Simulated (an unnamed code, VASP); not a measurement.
## CdSe: VASP beside the unnamed code

```
CELL_PARAMETERS angstrom
0.00000 3.06547 3.06547
3.06547 0.00000 3.06547
3.06547 3.06547 0.00000
ATOMIC_POSITIONS crystal
Cd 0.00000 0.00000 0.00000
Se 0.75000 0.75000 0.75000
```

Alike in both runs: functional r2SCAN; k mesh 10 × 10 × 10; occupations gaussian, width 0.02 eV; no spin polarisation.

The unnamed code relaxed the structure, and its values are those at the end. VASP's run is a single point on that final structure, the one shown.

```csv
,VASP,unnamed code
version,VASP 6.6.1,unnamed code
potentials or method,"VASP PAW PBE potentials, release 64 (Cd, Se)","scalar-relativistic, plane waves, PAW"
plane-wave cutoff (eV),520,500
valence electrons in the cell,18,36
```

```tsv
	VASP	unnamed code	unnamed code less VASP
gap on the k mesh at the Fermi level (eV)	1.03	1.04	+0.010
least direct gap on the mesh (eV)	1.03	1.04	+0.010
pressure (GPa)	0.3	0.1	-0.24
```

VASP's potentials were made for PBE, not for r2SCAN. The functional is the same, so the differences come from potentials, cutoffs and numerics. VASP's potentials hold 18 valence electrons a cell and the unnamed code's 36, so a difference there can come from the potentials and not from the codes.

Time and hardware:

|  | VASP | unnamed code |
| --- | --- | --- |
| wall time | not given | 38 s |
| run on | 1 core | 1 thread |
| processor | Intel Xeon 6975P-C (Granite Rapids) | Arm Neoverse V2 |
| launch command | `mpirun -np 1 vasp_std > vasp.out` | `dft run input.yaml --threads 1 --pin off --max-ram 2560MiB --backend cpu --events-out ev --progress --plain --runs-dir out` |

Each time is that of a single run on a shared host, so it is rough. The unnamed code's time covers its whole relaxation, of 3 steps. The unnamed code was a development build. These times show the scale of the cost.
